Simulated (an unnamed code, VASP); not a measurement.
**CdF2 in VASP and in the unnamed code**

```
Cd F
1.0
     0.00000    2.69400    2.69400
     2.69400    0.00000    2.69400
     2.69400    2.69400    0.00000
Cd F
1 2
Direct
  0.99536 0.99536 0.00464
  0.25000 0.25000 0.25000
  0.75000 0.75000 0.75000
```

Alike in both runs: task single point; functional LDA; k mesh 5 × 5 × 5; no spin polarisation.

```csv
,VASP,unnamed code
version,VASP 6.6.1,unnamed code
potentials or method,"VASP PAW LDA potentials, release 64 (Cd, F), cutoff 600 eV","plane waves, PAW"
occupations,"gaussian, width 0.01 eV",fixed
valence electrons in the cell,26,34
```

VASP gave:

* rms of the force components (eV/Å): 0.050

Problem. What did the unnamed code give for the same quantities?

Solution. rms of the force components (eV/Å): 0.044.

LDA's correlation is that of Perdew and Zunger in VASP and of Perdew and Wang (1992) in the unnamed code. Atom by atom the forces differ by 0.006 eV/Å (rms over components). VASP's potentials hold 26 valence electrons a cell and the unnamed code's 34, so a difference there can come from the potentials and not from the codes.
